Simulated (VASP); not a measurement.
# WSeS in VASP: single point with PBEsol+D3(BJ)

Aim: the single point of WSeS with PBEsol+D3(BJ).

All numbers are computed with VASP 6.6.1; they aren't measurements. Logs are shortened: lines on timing, memory, paths and dates and some standing lists are left out, and cuts for length are marked.

## 1. The cell of the first run

The cell holds a slab with vacuum, 3 atoms: a = 3.274 Å, b = 3.274 Å, c = 24.520 Å, α = 90.00°, β = 90.00°, γ = 120.00°.

## 2. Single point, PBEsol+D3(BJ)

The input, INCAR:

```
PREC = Accurate ; ENCUT = 400
EDIFF = 1E-6 ; ISMEAR = 0
SIGMA = 0.04 ; LREAL = False
LASPH = True ; NELM = 120
ALGO = Normal ; ISIF = 2
LWAVE = False ; LCHARG = False
LDIPOL = True ; IDIPOL = 3
DIPOL = 0.5 0.5 0.615 ; GGA = PS
IVDW = 12 ; NBANDS = 20
GGA_COMPAT = False ; NELMDL = -8
```

The input, KPOINTS:

```
Automatic mesh
0
Gamma
  12 12 1
```

The input, POSCAR:

```
WSeS
1.0
    3.2742289473      0.0000000000      0.0000000000
   -1.6371144736      2.8355654461      0.0000000000
    0.0000000000      0.0000000000     24.5200000000
S W Se
1 1 1
Direct
    0.0000000000      0.0000000000      0.5510867541
    0.3333333333      0.6666666667      0.6120299684
    0.0000000000      0.0000000000      0.6805481156
```

Potentials or basis: VASP PAW PBE potentials, release 64 (S, W_sv, Se).

Started as:

```
cat potpaw_PBE.64/S/POTCAR potpaw_PBE.64/W_sv/POTCAR potpaw_PBE.64/Se/POTCAR > POTCAR
mpirun -np 1 vasp_std > vasp.out
```

OUTCAR:

```text
PREC = Accurate
   ENCUT = 400
   EDIFF = 1E-6
   ISMEAR = 0
   LREAL = False
   LASPH = True
   NELM = 120
   ISIF = 2
   GGA = PS
   IVDW = 12
   NELMDL = -8
 IVDW          = 12

 ion  position               nearest neighbor table
   1  0.000  0.000  0.551-   2 2.41   2 2.41   2 2.41
   2  0.333  0.667  0.612-   1 2.41   1 2.41   1 2.41   3 2.53   3 2.53   3 2.53
   3  0.000  0.000  0.681-   2 2.53   2 2.53   2 2.53

  LATTYP: Found a hexagonal cell.
 ALAT       =     3.2742289473
 C/A-ratio  =     7.4887860301

  Lattice vectors:

 A1 = (   3.2742289473,   0.0000000000,   0.0000000000)
 A2 = (  -1.6371144736,   2.8355654461,   0.0000000000)
 A3 = (   0.0000000000,   0.0000000000,  24.5200000000)

Analysis of symmetry for initial positions (statically):
=====================================================================
 Subroutine PRICEL returns:
 Original cell was already a primitive cell.

 Routine SETGRP: Setting up the symmetry group for a
 hexagonal supercell.

 Subroutine GETGRP returns: Found  6 space group operations
 (whereof  6 operations were pure point group operations)
 out of a pool of 24 trial point group operations.

The static configuration has the point symmetry C_3v.

Analysis of symmetry for dynamics (positions and initial velocities):
=====================================================================
 Subroutine PRICEL returns:
 Original cell was already a primitive cell.

 Routine SETGRP: Setting up the symmetry group for a
 hexagonal supercell.

 Subroutine GETGRP returns: Found  6 space group operations
 (whereof  6 operations were pure point group operations)
 out of a pool of 24 trial point group operations.

The dynamic configuration has the point symmetry C_3v.

 Subroutine INISYM returns: Found  6 space group operations
 (whereof  6 operations are pure point group operations),
 and found     1 'primitive' translations

----------------------------------------------------------------------------------------

                                     Primitive cell

  volume of cell :     227.6508

  direct lattice vectors                    reciprocal lattice vectors
     3.274228947  0.000000000  0.000000000     0.305415417  0.176331673  0.000000000
    -1.637114474  2.835565446  0.000000000     0.000000000  0.352663347  0.000000000
     0.000000000  0.000000000 24.520000000     0.000000000  0.000000000  0.040783034

  length of vectors
     3.274228947  3.274228947 24.520000000     0.352663347  0.352663347  0.040783034

  position of ions in fractional coordinates (direct lattice)
     0.000000000  0.000000000  0.551086754
     0.333333333  0.666666667  0.612029968
     0.000000000  0.000000000  0.680548116

  ion indices of the primitive-cell ions
   primitive index   ion index
                 1           1
                 2           2
                 3           3

----------------------------------------------------------------------------------------

 KPOINTS: Automatic mesh

Automatic generation of k-mesh.
 Grid dimensions read from file:
 generate k-points for:   12   12    1

 Generating k-lattice:

  Cartesian coordinates                     Fractional coordinates (reciprocal lattice)
     0.025451285  0.014694306  0.000000000     0.083333333  0.000000000  0.000000000
     0.000000000  0.029388612  0.000000000     0.000000000  0.083333333  0.000000000
     0.000000000  0.000000000  0.040783034     0.000000000  0.000000000  1.000000000

  Length of vectors
     0.029388612  0.029388612  0.040783034

  Shift w.r.t. Gamma in fractional coordinates (k-lattice)
     0.000000000  0.000000000  0.000000000

 Subroutine IBZKPT returns following result:
 ===========================================

 Found     19 irreducible k-points:

 Following reciprocal coordinates:
            Coordinates               Weight
  0.000000  0.000000  0.000000      1.000000
  0.083333 -0.000000  0.000000      6.000000
  0.166667 -0.000000  0.000000      6.000000
  0.250000 -0.000000  0.000000      6.000000
  0.333333 -0.000000  0.000000      6.000000
  0.416667 -0.000000  0.000000      6.000000
[... 11 lines left out ...]
  0.333333  0.250000  0.000000     12.000000
  0.333333  0.333333  0.000000      2.000000
   k-points           NKPTS =     19   k-points in BZ     NKDIM =     19   number of bands    NBANDS=     20
   number of dos      NEDOS =    301   number of ions     NIONS =      3
   total plane-waves  NPLWV =  92160
   dimension x,y,z NGX =    24 NGY =   24 NGZ =  160
   dimension x,y,z NGXF=    48 NGYF=   48 NGZF=  320
   ions per type =               1   1   1
   NGX,Y,Z   is equivalent  to a cutoff of  12.19, 12.19, 10.85 a.u.
   NGXF,Y,Z  is equivalent  to a cutoff of  24.37, 24.37, 21.70 a.u.
 SYSTEM =  unknown system
   PREC   = accura    normal or accurate (medium, high low for compatibility)
   ISTART =      0    job   : 0-new  1-cont  2-samecut
   ICHARG =      2    charge: 1-file 2-atom 10-const
   ISPIN  =      1    spin polarized calculation?
   LNONCOLLINEAR =      F non collinear calculations
   LSORBIT =      F    spin-orbit coupling
   LASPH  =      T    aspherical Exc in radial PAW
   ENCUT  =  400.0 eV  29.40 Ry    5.42 a.u.   5.34  5.34 39.99*2*pi/ulx,y,z
   NELM   =    120;   NELMIN=  2; NELMDL= -8     # of ELM steps
   EDIFF  = 0.1E-05   stopping-criterion for ELM
   LREAL  =      F    real-space projection
   EDIFFG = 0.1E-04   stopping-criterion for IOM
   NSW    =      0    number of steps for IOM
   IBRION =     -1    ionic relax: 0-MD 1-quasi-New 2-CG
   NFREE  =      0    steps in history (QN), initial steepest desc. (CG)
   ISIF   =      2    stress and relaxation
   ISYM   =      2    0-nonsym 1-usesym 2-fastsym
   POTIM  = 0.5000    time-step for ionic-motion
   TEBEG  =    0.0;   TEEND  =   0.0 temperature during run
   PSTRESS=    0.0 pullay stress
   NELECT =      26.0000    total number of electrons
   NUPDOWN=      -1.0000    fix difference up-down
   EMIN   =  10.00;   EMAX   =-10.00  energy-range for DOS
   EFERMI =   0.00;   METHOD = LEGACY
   ISMEAR =     0;   SIGMA  =   0.04  broadening in eV -4-tet -1-fermi 0-gaus
   EFERMI_NEDOS =   21; number of points for ismear=-14 and -15
   IALGO  =     38    algorithm
   IMIX   =      4    mixing-type and parameters
     AMIX     =   0.40;   BMIX     =  1.00
     AMIX_MAG =   1.60;   BMIX_MAG =  1.00
  volume/ion in A,a.u.               =      75.88       512.09
  Fermi-wavevector in a.u.,A,eV,Ry     =   0.794285  1.500981  8.583756  0.630888
  Thomas-Fermi vector in A             =   1.900387
   LORBIT       =      0    0 simple, 1 ext, 2 COOP (PROOUT), +10 PAW based schemes
   GGA     = PS    functional components
   LHFCALC =     F    Hartree Fock is set to
   AEXX    =    0.0000 exact exchange contribution
   IVDW    =    12    specifies the selected vdW correction
   LEPSILON=     F    determine dielectric tensor
   LRPA    =     F    only Hartree local field effects (RPA)
 non-spin polarized calculation
 Gauss-broadening in eV      SIGMA  =   0.04
  energy-cutoff  :      400.00
  volume of cell :      227.65
 maximum number of plane-waves:      4219
 NGX is ok and might be reduce to    24
   NGX = 11   NGY = 11   NGZ = 79

 dipolmoment           0.000000      0.000000      0.000017 electrons x Angstroem

 number of electron      25.9999999 magnetization

 dipolmoment           0.000000      0.000000     -0.034187 electrons x Angstroem

 Free energy of the ion-electron system (eV)
  ---------------------------------------------------
  ext. energy  EPLUGINS =         0.00000000
  ---------------------------------------------------
  free energy    TOTEN  =       -24.17336039 eV

  energy without entropy =      -24.17336039  energy(sigma->0) =      -24.17336039

 E-fermi :  -2.0242     XC(G=0):  -3.1818

 val. band max:       -2.4471241160   @ k =   0.0000   0.0000   0.0000
 cond. band min:      -1.0760718872   @ k =   0.3333   0.3333   0.0000
 fundamental gap:      1.3710522288
 Fermi energy:        -2.0241762266

 k-point     1 :       0.0000    0.0000    0.0000
  band No.  band energies     occupation
      1     -76.5512      2.00000
      2     -40.7789      2.00000
      3     -40.6758      2.00000
      4     -40.6758      2.00000
      5     -17.3409      2.00000
      6     -15.7332      2.00000
[... 12 lines left out ...]
     19       2.5822      0.00000
     20       2.9628      0.00000

 k-point     2 :       0.0833   -0.0000    0.0000
  band No.  band energies     occupation
      1     -76.5505      2.00000
      2     -40.7758      2.00000
      3     -40.6929      2.00000
      4     -40.6798      2.00000
      5     -17.2349      2.00000
      6     -15.6894      2.00000
[... 12 lines left out ...]
     19       2.8728      0.00000
     20       3.0965      0.00000

 k-point     3 :       0.1667   -0.0000    0.0000
  band No.  band energies     occupation
      1     -76.5484      2.00000
      2     -40.7672      2.00000
      3     -40.7394      2.00000
      4     -40.6907      2.00000
      5     -16.9323      2.00000
      6     -15.5652      2.00000
[... 12 lines left out ...]
     19       3.4288      0.00000
     20       3.4951      0.00000

 k-point     4 :       0.2500   -0.0000    0.0000
  band No.  band energies     occupation
      1     -76.5456      2.00000
      2     -40.8023      2.00000
      3     -40.7553      2.00000
      4     -40.7055      2.00000
      5     -16.4804      2.00000
      6     -15.3836      2.00000
[... 12 lines left out ...]
     19       3.9764      0.00000
     20       4.1274      0.00000

 k-point     5 :       0.3333   -0.0000    0.0000
  band No.  band energies     occupation
      1     -76.5428      2.00000
      2     -40.8645      2.00000
      3     -40.7435      2.00000
      4     -40.7203      2.00000
      5     -15.9664      2.00000
      6     -15.1850      2.00000
[... 12 lines left out ...]
     19       4.2296      0.00000
     20       4.6572      0.00000

 k-point     6 :       0.4167   -0.0000    0.0000
  band No.  band energies     occupation
      1     -76.5407      2.00000
      2     -40.9095      2.00000
      3     -40.7348      2.00000
      4     -40.7311      2.00000
      5     -15.5314      2.00000
      6     -15.0261      2.00000
[... 12 lines left out ...]
     19       4.6343      0.00000
     20       4.8969      0.00000

 k-point     7 :       0.5000   -0.0000    0.0000
  band No.  band energies     occupation
      1     -76.5400      2.00000
      2     -40.9259      2.00000
      3     -40.7351      2.00000
      4     -40.7317      2.00000
      5     -15.3546      2.00000
      6     -14.9643      2.00000
[... 12 lines left out ...]
     19       4.8562      0.00000
     20       5.0770      0.00000
[... 162 lines left out ...]
 k-point    15 :       0.3333    0.1667    0.0000
  band No.  band energies     occupation
      1     -76.5400      2.00000
      2     -40.8948      2.00000
      3     -40.7672      2.00000
      4     -40.7317      2.00000
      5     -15.3795      2.00000
      6     -14.9521      2.00000
[... 12 lines left out ...]
     19       5.2445      0.00000
     20       5.7807      0.00000

 k-point    16 :       0.4167    0.1667    0.0000
  band No.  band energies     occupation
      1     -76.5393      2.00000
      2     -40.9057      2.00000
      3     -40.7740      2.00000
      4     -40.7289      2.00000
      5     -15.2244      2.00000
      6     -14.8942      2.00000
[... 12 lines left out ...]
     19       5.7044      0.00000
     20       6.1564      0.00000

 k-point    17 :       0.2500    0.2500    0.0000
  band No.  band energies     occupation
      1     -76.5400      2.00000
      2     -40.8801      2.00000
      3     -40.7822      2.00000
      4     -40.7317      2.00000
      5     -15.3876      2.00000
      6     -14.9480      2.00000
[... 12 lines left out ...]
     19       5.2041      0.00000
     20       5.5498      0.00000

 k-point    18 :       0.3333    0.2500    0.0000
  band No.  band energies     occupation
      1     -76.5390      2.00000
      2     -40.8833      2.00000
      3     -40.8071      2.00000
      4     -40.7273      2.00000
      5     -15.1488      2.00000
      6     -14.8518      2.00000
[... 12 lines left out ...]
     19       4.8393      0.00000
     20       6.2643      0.00000

 k-point    19 :       0.3333    0.3333    0.0000
  band No.  band energies     occupation
      1     -76.5386      2.00000
      2     -40.8645      2.00000
      3     -40.8363      2.00000
      4     -40.7257      2.00000
      5     -15.0625      2.00000
      6     -14.8125      2.00000
[... 12 lines left out ...]
     19       4.1171      0.00000
     20       6.5838      0.00000

------------------------ aborting loop because EDIFF is reached ----------------------------------------

 vacuum level on the upper side and lower side of the slab       (xc-potential included)        -0.331         0.319

 Edisp (eV)   -0.77492

 E8    (eV) :    -0.5319

  FORCE on cell =-STRESS in cart. coord.  units (eV):
  Direction    XX          YY          ZZ          XY          YZ          ZX
  --------------------------------------------------------------------------------------
  -------------------------------------------------------------------------------------
  Total      -2.41939    -2.41939     0.40053    -0.00000     0.00000     0.00000
  in kB     -17.02734   -17.02734     2.81885    -0.00000     0.00000     0.00000
  external pressure =      -10.41 kB  Pullay stress =        0.00 kB

 VOLUME and BASIS-vectors are now :
 -----------------------------------------------------------------------------
  energy-cutoff  :      400.00
  volume of cell :      227.65
      direct lattice vectors                 reciprocal lattice vectors
     3.274228947  0.000000000  0.000000000     0.305415417  0.176331673  0.000000000
    -1.637114474  2.835565446  0.000000000     0.000000000  0.352663347  0.000000000
     0.000000000  0.000000000 24.520000000     0.000000000  0.000000000  0.040783034

 POSITION                                       TOTAL-FORCE (eV/Angst)
 -----------------------------------------------------------------------------------
      0.00000      0.00000     13.51265         0.000000     -0.000000     -0.229496
     -0.00000      1.89038     15.00697         0.000000     -0.000000      0.178097
      0.00000      0.00000     16.68704        -0.000000      0.000000      0.051399
 -----------------------------------------------------------------------------------
    total drift:                                0.000000      0.000000     -0.000105

  FREE ENERGIE OF THE ION-ELECTRON SYSTEM (eV)
  ---------------------------------------------------
  free  energy   TOTEN  =       -24.9482785373 eV

  energy  without entropy=      -24.9482785373  energy(sigma->0) =      -24.94827854

 vacuum level on the upper side and lower side of the slab         2.599         3.269
```

Wall time 1.7 min (1 thread of Intel Xeon 8481C, shared host); peak memory 0.31 GiB.

What came out:

```yaml
Free_energy: -24.9483 eV
Largest_force: 0.229 eV/Å
Band_gap_on_the_k_mesh: 1.37 eV (least direct gap 1.54 eV)
Dispersion_energy_per_atom: -0.258 eV
```

Forces on the atoms (eV/Å):
```
S    0.000  0.000 -0.229
W    0.000  0.000  0.178
Se   0.000  0.000  0.051
```

Caveat: the PAW data sets were made with another functional, which shifts forces and pressure a little; spin-orbit coupling is left out, which moves the levels of the heavy elements.
